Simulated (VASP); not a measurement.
A run of VASP 6.6.1 is set up as follows.

INCAR

```
ALGO = Normal
EDIFF = 1E-6
ENCUT = 500
GGA = PE
GGA_COMPAT = F
ISIF = 2
ISMEAR = -1
LASPH = T
LCHARG = F
LREAL = F
LWAVE = F
NBANDS = 20
NELM = 120
PREC = Accurate
SIGMA = 0.15
```

File KPOINTS:

```
k-points
0
Gamma
  8 8 5
```

The input POSCAR:

```
SnS2
1.0
    3.6390000000      0.0000000000      0.0000000000
   -1.8195000000      3.1514664444      0.0000000000
    0.0000000000      0.0000000000      5.8680000000
Sn S
1 2
Direct
    0.0000000000      0.0000000000      0.0000000000
    0.6666666667      0.3333333333      0.7500000000
    0.3333333333      0.6666666667      0.2500000000
```

Potentials or basis: VASP PAW PBE potentials, release 64 (Sn_d, S).

Command:

```bash
$ cat potpaw_PBE.64/Sn_d/POTCAR potpaw_PBE.64/S/POTCAR > POTCAR
$ mpirun -np 1 vasp_std > vasp.out
```

Predict the largest force.

0.242 eV/Å.

What does it give for the pressure?

4.2 GPa.

Predict the band gap on the k mesh.

1.48 eV (least direct gap 1.95 eV).

Stress tensor (GPa, compression positive):
```
4.30 0.00 0.00
0.00 4.30 0.00
0.00 0.00 3.96
```

Caveat: the cell stands under pressure; spin-orbit coupling is left out, which moves the levels of the heavy elements; an odd mesh through Γ misses points on the zone boundary, where band edges can lie; this functional lacks dispersion, which binds the layers, so the pressure and a relaxed spacing across them are unreliable.

Timing: the PBE single point behind this (3 atoms in its input) needed 59 s on one MPI rank of Intel Xeon 8259CL. The host was shared with other jobs, which can slow a run.
